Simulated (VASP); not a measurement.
# LiCl (P1) in VASP: a series of runs

LiCl is run at these levels: r2SCAN; tasks: single point.

All numbers are computed with VASP 6.6.1; they aren't measurements. Logs are shortened: lines on timing, memory, paths and dates and some standing lists are left out, and cuts for length are marked.

### Step 1. The cell of the first run

The typed cell holds 16 atoms: a = 7.788 Å, b = 7.788 Å, c = 6.224 Å, α = 90.00°, β = 90.00°, γ = 120.00°.

### Step 2. Single point, r2SCAN

Contents of POSCAR:

```
LiCl
1.0
    7.7883681837      0.0000000001      0.0000000000
   -3.8941840919      6.7449247011      0.0000000000
    0.0000000000      0.0000000000      6.2244574578
Li Cl
8 8
Direct
    0.1593102382      0.3566207343     -0.0144631079
    0.3084049945      0.1565597908      0.4858031436
    0.1559860438      0.8537477074     -0.0084079617
    0.3242461024      0.6784373737      0.5026503950
    0.6762983134      0.3421829156     -0.0028142212
    0.8485693342      0.1597727251      0.5093483282
    0.6796416237      0.8248739973      0.0105588319
    0.8307817209      0.6652261069      0.4811206471
    0.1659294312      0.3288764661      0.3833720475
    0.3324725029      0.1696551186      0.8881649585
    0.1565665552      0.8248505723      0.3748170850
    0.3234861330      0.6712430754      0.8788006083
    0.6637740491      0.3272178857      0.3728254255
    0.8455649636      0.1706815199      0.8847148587
    0.6742904166      0.8342119815      0.3658892386
    0.8411973436      0.6659376048      0.8786222795
```

Contents of INCAR.step1:

```
ALGO = Normal ; EDIFF = 1E-4
ENCUT = 520 ; GGA = PE
ISMEAR = -1 ; LASPH = True
LCHARG = False ; LREAL = Auto
LWAVE = True ; NBANDS = 54
NELM = 100 ; PREC = Accurate
SIGMA = 0.026
```

Contents of INCAR.step2:

```
ALGO = Normal ; EDIFF = 1E-6
ENCUT = 520 ; ISIF = 2
ISMEAR = -1 ; ISTART = 1
LASPH = True ; LCHARG = True
LELF = True ; LMIXTAU = True
LREAL = Auto ; LVHAR = True
LWAVE = False ; METAGGA = R2SCAN
NBANDS = 54 ; NELM = 100
PREC = Accurate ; SIGMA = 0.026
```

Contents of KPOINTS:

```
k-points
0
Gamma
  3 3 2
```

Potentials or basis: VASP PAW PBE potentials, release 64 (Li_sv, Cl).

Started as:

```console
$ cat potpaw_PBE.64/Li_sv/POTCAR potpaw_PBE.64/Cl/POTCAR > POTCAR
$ cp INCAR.step1 INCAR
$ mpirun -np 1 vasp_std > vasp.out
$ cp INCAR.step2 INCAR
$ mpirun -np 1 vasp_std > vasp.out
```

OUTCAR:

```text
EDIFF = 1E-6
   ENCUT = 520
   ISIF = 2
   ISMEAR = -1
   ISTART = 1
   LASPH = True
   LREAL = Auto
   METAGGA = R2SCAN
   NELM = 100
   PREC = Accurate

 ion  position               nearest neighbor table
   1  0.159  0.357  0.986-  14 2.22  12 2.22   9 2.49  10 2.50
   2  0.308  0.157  0.486-   9 2.22  11 2.34  13 2.50  10 2.51
   3  0.156  0.854  0.992-  10 2.23  16 2.25  11 2.40  12 2.46
   4  0.324  0.678  0.503-  11 2.26  12 2.34   9 2.48  15 2.51
   5  0.676  0.342  0.997-  16 2.31  13 2.34  14 2.40  10 2.42
   6  0.849  0.160  0.509-   9 2.28  14 2.34  15 2.37  13 2.52
[... 8 lines left out ...]
  15  0.674  0.834  0.366-   7 2.21   8 2.31   6 2.37   4 2.51
  16  0.841  0.666  0.879-   3 2.25   5 2.31   7 2.31   8 2.48

  LATTYP: Found a hexagonal cell.
 ALAT       =     7.7883681837
 C/A-ratio  =     0.7991991790

  Lattice vectors:

 A1 = (   7.7883681837,   0.0000000001,   0.0000000000)
 A2 = (  -3.8941840919,   6.7449247011,   0.0000000000)
 A3 = (   0.0000000000,   0.0000000000,   6.2244574578)

Analysis of symmetry for initial positions (statically):
=====================================================================
 Subroutine PRICEL returns:
 Original cell was already a primitive cell.

 Routine SETGRP: Setting up the symmetry group for a
 hexagonal supercell.

 Subroutine GETGRP returns: Found  1 space group operations
 (whereof  1 operations were pure point group operations)
 out of a pool of 24 trial point group operations.

The static configuration has the point symmetry C_1 .

Analysis of symmetry for dynamics (positions and initial velocities):
=====================================================================
 Subroutine PRICEL returns:
 Original cell was already a primitive cell.

 Routine SETGRP: Setting up the symmetry group for a
 hexagonal supercell.

 Subroutine GETGRP returns: Found  1 space group operations
 (whereof  1 operations were pure point group operations)
 out of a pool of 24 trial point group operations.

The dynamic configuration has the point symmetry C_1 .

 Subroutine INISYM returns: Found  1 space group operations
 (whereof  1 operations are pure point group operations),
 and found     1 'primitive' translations

----------------------------------------------------------------------------------------

                                     Primitive cell

  volume of cell :     326.9829

  direct lattice vectors                    reciprocal lattice vectors
     7.788368184  0.000000000  0.000000000     0.128396601  0.074129812  0.000000000
    -3.894184092  6.744924701  0.000000000    -0.000000000  0.148259624  0.000000000
     0.000000000  0.000000000  6.224457458     0.000000000  0.000000000  0.160656572

  length of vectors
     7.788368184  7.788368184  6.224457458     0.148259624  0.148259624  0.160656572

  position of ions in fractional coordinates (direct lattice)
     0.159310238  0.356620734  0.985536892
     0.308404995  0.156559791  0.485803144
     0.155986044  0.853747707  0.991592038
     0.324246102  0.678437374  0.502650395
     0.676298313  0.342182916  0.997185779
     0.848569334  0.159772725  0.509348328
[... 8 lines left out ...]
     0.674290417  0.834211981  0.365889239
     0.841197344  0.665937605  0.878622280

  ion indices of the primitive-cell ions
   primitive index   ion index
                 1           1
                 2           2
                 3           3
                 4           4
                 5           5
                 6           6
[... 8 lines left out ...]
                15          15
                16          16

----------------------------------------------------------------------------------------

 KPOINTS: k-points

Automatic generation of k-mesh.
 Grid dimensions read from file:
 generate k-points for:    3    3    2

 Generating k-lattice:

  Cartesian coordinates                     Fractional coordinates (reciprocal lattice)
     0.042798867  0.024709937  0.000000000     0.333333333  0.000000000  0.000000000
    -0.000000000  0.049419875  0.000000000     0.000000000  0.333333333  0.000000000
     0.000000000  0.000000000  0.080328286     0.000000000  0.000000000  0.500000000

  Length of vectors
     0.049419875  0.049419875  0.080328286

  Shift w.r.t. Gamma in fractional coordinates (k-lattice)
     0.000000000  0.000000000  0.000000000

 Subroutine IBZKPT returns following result:
 ===========================================

 Found     10 irreducible k-points:

 Following reciprocal coordinates:
            Coordinates               Weight
  0.000000  0.000000  0.000000      1.000000
  0.333333  0.000000  0.000000      2.000000
 -0.000000  0.333333  0.000000      2.000000
 -0.333333  0.333333  0.000000      2.000000
  0.333333  0.333333  0.000000      2.000000
  0.000000  0.000000  0.500000      1.000000
  0.333333  0.000000  0.500000      2.000000
 -0.000000  0.333333  0.500000      2.000000
 -0.333333  0.333333  0.500000      2.000000
  0.333333  0.333333  0.500000      2.000000
   k-points           NKPTS =     10   k-points in BZ     NKDIM =     10   number of bands    NBANDS=     54
   number of dos      NEDOS =    301   number of ions     NIONS =     16
   total plane-waves  NPLWV = 172800
   dimension x,y,z NGX =    60 NGY =   60 NGZ =   48
   dimension x,y,z NGXF=   120 NGYF=  120 NGZF=   96
   ions per type =               8   8
   NGX,Y,Z   is equivalent  to a cutoff of  12.81, 12.81, 12.82 a.u.
   NGXF,Y,Z  is equivalent  to a cutoff of  25.61, 25.61, 25.64 a.u.
 SYSTEM =  unknown system
   PREC   = accura    normal or accurate (medium, high low for compatibility)
   ISTART =      1    job   : 0-new  1-cont  2-samecut
   ICHARG =      0    charge: 1-file 2-atom 10-const
   ISPIN  =      1    spin polarized calculation?
   LNONCOLLINEAR =      F non collinear calculations
   LSORBIT =      F    spin-orbit coupling
   LASPH  =      T    aspherical Exc in radial PAW
   ENCUT  =  520.0 eV  38.22 Ry    6.18 a.u.  14.48 14.48 11.57*2*pi/ulx,y,z
   NELM   =    100;   NELMIN=  2; NELMDL=  0     # of ELM steps
   EDIFF  = 0.1E-05   stopping-criterion for ELM
   LREAL  =      T    real-space projection
   EDIFFG = 0.1E-04   stopping-criterion for IOM
   NSW    =      0    number of steps for IOM
   IBRION =     -1    ionic relax: 0-MD 1-quasi-New 2-CG
   NFREE  =      0    steps in history (QN), initial steepest desc. (CG)
   ISIF   =      2    stress and relaxation
   ISYM   =      2    0-nonsym 1-usesym 2-fastsym
   POTIM  = 0.5000    time-step for ionic-motion
   TEBEG  =    0.0;   TEEND  =   0.0 temperature during run
   PSTRESS=    0.0 pullay stress
   NELECT =      80.0000    total number of electrons
   NUPDOWN=      -1.0000    fix difference up-down
   EMIN   =  10.00;   EMAX   =-10.00  energy-range for DOS
   EFERMI =   0.00;   METHOD = LEGACY
   ISMEAR =    -1;   SIGMA  =   0.03  broadening in eV -4-tet -1-fermi 0-gaus
   EFERMI_NEDOS =   21; number of points for ismear=-14 and -15
   IALGO  =     38    algorithm
   IMIX   =      4    mixing-type and parameters
     AMIX     =   0.40;   BMIX     =  1.00
     AMIX_MAG =   1.60;   BMIX_MAG =  1.00
  volume/ion in A,a.u.               =      20.44       137.91
  Fermi-wavevector in a.u.,A,eV,Ry     =   1.023913  1.934915 14.264323  1.048398
  Thomas-Fermi vector in A             =   2.157672
   LORBIT       =      0    0 simple, 1 ext, 2 COOP (PROOUT), +10 PAW based schemes
   METAGGA = R2SCAN    functional components
   LHFCALC =     F    Hartree Fock is set to
   AEXX    =    0.0000 exact exchange contribution
   IVDW    =     0    specifies the selected vdW correction
   LEPSILON=     F    determine dielectric tensor
   LRPA    =     F    only Hartree local field effects (RPA)
 non-spin polarized calculation
  energy-cutoff  :      520.00
  volume of cell :      326.98
 maximum number of plane-waves:      8825
 NGX is ok and might be reduce to    60

 number of electron      79.9999998 magnetization

 Free energy of the ion-electron system (eV)
  ---------------------------------------------------
  ext. energy  EPLUGINS =         0.00000000
  ---------------------------------------------------
  free energy    TOTEN  =      -100.33081494 eV

  energy without entropy =     -100.33081494  energy(sigma->0) =     -100.33081494

 E-fermi :  -0.8329     XC(G=0):  -8.1436

 val. band max:       -1.4418404488   @ k =   0.0000   0.0000   0.0000
 cond. band min:       5.2061749336   @ k =   0.0000   0.0000   0.0000
 fundamental gap:      6.6480153824
 Fermi energy:        -0.8328994387

 k-point     1 :       0.0000    0.0000    0.0000
  band No.  band energies     occupation
      1     -45.8669      2.00000
      2     -45.8038      2.00000
      3     -45.7215      2.00000
      4     -45.7195      2.00000
      5     -45.7168      2.00000
      6     -45.6396      2.00000
[... 44 lines left out ...]
     51       8.5200      0.00000
     52       9.2775      0.00000

 k-point     2 :       0.3333    0.0000    0.0000
  band No.  band energies     occupation
      1     -45.8669      2.00000
      2     -45.8038      2.00000
      3     -45.7214      2.00000
      4     -45.7195      2.00000
      5     -45.7168      2.00000
      6     -45.6396      2.00000
[... 44 lines left out ...]
     51       8.6289      0.00000
     52       9.0324      0.00000

 k-point     3 :      -0.0000    0.3333    0.0000
  band No.  band energies     occupation
      1     -45.8669      2.00000
      2     -45.8038      2.00000
      3     -45.7214      2.00000
      4     -45.7195      2.00000
      5     -45.7168      2.00000
      6     -45.6396      2.00000
[... 44 lines left out ...]
     51       8.5666      0.00000
     52       9.0845      0.00000
[... 276 lines left out ...]
 k-point     9 :      -0.3333    0.3333    0.5000
  band No.  band energies     occupation
      1     -45.8669      2.00000
      2     -45.8038      2.00000
      3     -45.7214      2.00000
      4     -45.7195      2.00000
      5     -45.7168      2.00000
      6     -45.6396      2.00000
[... 44 lines left out ...]
     51       8.9166      0.00000
     52       8.9603      0.00000

 k-point    10 :       0.3333    0.3333    0.5000
  band No.  band energies     occupation
      1     -45.8669      2.00000
      2     -45.8038      2.00000
      3     -45.7214      2.00000
      4     -45.7195      2.00000
      5     -45.7168      2.00000
      6     -45.6396      2.00000
[... 44 lines left out ...]
     51       8.8017      0.00000
     52       8.8879      0.00000
 [bands above 52 left out]

------------------------ aborting loop because EDIFF is reached ----------------------------------------

  FORCE on cell =-STRESS in cart. coord.  units (eV):
  Direction    XX          YY          ZZ          XY          YZ          ZX
  --------------------------------------------------------------------------------------
  -------------------------------------------------------------------------------------
  Total        0.5184872      0.9003059      0.0053950      0.2525837     -0.4974281      0.4112188
  in kB        2.5405252      4.4113913      0.0264350      1.2376300     -2.4373382      2.0149231
  external PRESSURE =       2.3261172 kB  Pullay stress =       0.0000000 kB

 VOLUME and BASIS-vectors are now :
 -----------------------------------------------------------------------------
  energy-cutoff  :      520.00
  volume of cell :      326.98
      direct lattice vectors                 reciprocal lattice vectors
     7.788368184  0.000000000  0.000000000     0.128396601  0.074129812  0.000000000
    -3.894184092  6.744924701  0.000000000    -0.000000000  0.148259624  0.000000000
     0.000000000  0.000000000  6.224457458     0.000000000  0.000000000  0.160656572

 POSITION                                       TOTAL-FORCE (eV/Angst)
 -----------------------------------------------------------------------------------
     -0.14798      2.40538      6.13443         0.428447     -0.242171      0.274702
      1.79230      1.05598      3.02386         0.531450      0.031434      0.235000
     -2.10977      5.75846      6.17212         0.401654     -0.204295      0.164086
     -0.11661      4.57601      3.12873         0.347433     -0.236750     -0.010090
      3.93474      2.30800      6.20694        -0.069515     -0.256415      0.045186
      5.98679      1.07766      3.17042        -0.333053      0.042596     -0.123734
[... 8 lines left out ...]
      2.00305      5.62670      2.27746        -0.246246     -0.040580      0.517771
      3.95827      4.49170      5.46895        -0.259400     -0.037537     -0.291412
 -----------------------------------------------------------------------------------
    total drift:                               -0.070534     -0.011055      0.007022

  FREE ENERGIE OF THE ION-ELECTRON SYSTEM (eV)
  ---------------------------------------------------
  free  energy   TOTEN  =      -100.3308149435 eV

  energy  without entropy=     -100.3308149435  energy(sigma->0) =     -100.33081494
```

Run time: 11 min. Hardware: 1 thread of Intel Xeon Platinum 8488C (Sapphire Rapids), shared host; peak memory 0.49 GiB.

Results:

```
Free energy            : -100.3308 eV
Largest force          : 0.588 eV/Å
Band gap on the k mesh : 6.65 eV
```

Forces in eV/Å, atoms in the order of the input:
```
Li   0.428 -0.242  0.275
Li   0.531  0.031  0.235
Li   0.402 -0.204  0.164
Li   0.347 -0.237 -0.010
Li  -0.070 -0.256  0.045
Li  -0.333  0.043 -0.124
Li  -0.310  0.165 -0.472
Li  -0.042 -0.280  0.161
Cl  -0.185  0.436 -0.216
Cl  -0.063  0.383 -0.281
Cl  -0.056  0.190 -0.094
Cl   0.196  0.457 -0.017
Cl   0.023 -0.069  0.214
Cl  -0.364 -0.338 -0.107
Cl  -0.246 -0.041  0.518
Cl  -0.259 -0.038 -0.291
```

Caveat: the k points lie up to 0.50 Å⁻¹ apart; the cutoff is under 1.25 times the usual one of these potentials, so pressure, stress and relaxed cells hold a basis-set (Pulay) error; the atoms stand as in a frame of molecular dynamics; the structure was generated, so it needn't be the stable form of LiCl; the PAW data sets were made with another functional, which shifts forces and pressure a little.

### Step 3. Single point, r2SCAN

Contents of POSCAR:

```
LiCl
1.0
    7.7883681837      0.0000000001      0.0000000000
   -3.8941840919      6.7449247011      0.0000000000
    0.0000000000      0.0000000000      6.2244574578
Li Cl
8 8
Direct
    0.1801742642      0.3451360991      0.0165508401
    0.3440599868      0.1735040867      0.5024886139
    0.1562641035      0.8203824720      0.0039172892
    0.3516241483      0.6921972011      0.4993007055
    0.6805413342      0.3448849473      0.0061558779
    0.8199588603      0.1550002478      0.5052854841
    0.6803115146      0.8314318170      0.0146999157
    0.8342965388      0.6538411021      0.5125582465
    0.1647233653      0.3416451780      0.3765078348
    0.3291696442      0.1634096819      0.8827738060
    0.1693405946      0.8352352694      0.3807147878
    0.3321111966      0.6652421189      0.8764669109
    0.6666749846      0.3358729860      0.3821751560
    0.8370705165      0.1643287433      0.8716064069
    0.6636620499      0.8269176080      0.3735246029
    0.8296433051      0.6720546486      0.8705737065
```

Contents of INCAR.step1:

```
PREC = Accurate
ENCUT = 520
ISMEAR = -1
SIGMA = 0.052
LREAL = Auto
LASPH = T
NELM = 80
NBANDS = 54
GGA = PE
ALGO = Normal
EDIFF = 1E-4
LWAVE = T
LCHARG = F
```

Contents of INCAR.step2:

```
PREC = Accurate
ENCUT = 520
EDIFF = 1E-6
ISMEAR = -1
SIGMA = 0.052
LREAL = Auto
LASPH = T
NELM = 80
ALGO = Normal
ISIF = 2
LWAVE = F
LCHARG = F
METAGGA = R2SCAN
LMIXTAU = T
NBANDS = 54
ISTART = 1
```

Contents of KPOINTS:

```
regular mesh
0
Gamma
  3 3 2
```

Potentials or basis: VASP PAW PBE potentials, release 64 (Li_sv, Cl).

Started as:

```console
$ cat potpaw_PBE.64/Li_sv/POTCAR potpaw_PBE.64/Cl/POTCAR > POTCAR
$ cp INCAR.step1 INCAR
$ mpirun -np 1 vasp_std > vasp.out
$ cp INCAR.step2 INCAR
$ mpirun -np 1 vasp_std > vasp.out
```

It took 9.7 min on 1 thread of Intel Xeon Platinum 8488C (Sapphire Rapids), shared host; peak memory 0.48 GiB.

Results (log left out):

| Item | Value |
| --- | --- |
| Free energy | -100.4470 eV |
| Largest force | 0.558 eV/Å |
| Band gap on the k mesh | 6.65 eV |

Forces on the atoms (eV/Å):
```
Li  -0.066 -0.229 -0.341
Li  -0.356 -0.037  0.024
Li   0.140  0.212 -0.039
Li  -0.223 -0.413  0.035
Li  -0.110 -0.259 -0.166
Li   0.216  0.185 -0.154
Li  -0.379  0.159 -0.377
Li  -0.017  0.245 -0.393
Cl   0.056 -0.046  0.364
Cl   0.178  0.058  0.068
Cl  -0.147  0.053  0.029
Cl   0.099  0.175  0.081
Cl   0.139 -0.088 -0.068
Cl  -0.069  0.072  0.340
Cl   0.313  0.105  0.268
Cl   0.225 -0.192  0.330
```

Levels at points of the mesh, in eV from the valence-band top:
```csv
k point,band 36,band 37,band 38,band 39,band 40,band 41,band 42,band 43,band 44,band 45
"(0.00, 0.00, 0.00)",-0.37,-0.32,-0.07,-0.02,0.00,6.65,8.16,8.25,8.34,8.51
"(0.00, 0.00, 0.50)",-0.49,-0.28,-0.21,-0.21,-0.12,7.70,7.78,7.91,7.93,7.96
```

Caveat: the k points lie up to 0.50 Å⁻¹ apart; the cutoff is under 1.25 times the usual one of these potentials, so pressure, stress and relaxed cells hold a basis-set (Pulay) error; the atoms stand as in a frame of molecular dynamics; the structure was generated, so it needn't be the stable form of LiCl; the PAW data sets were made with another functional, which shifts forces and pressure a little.
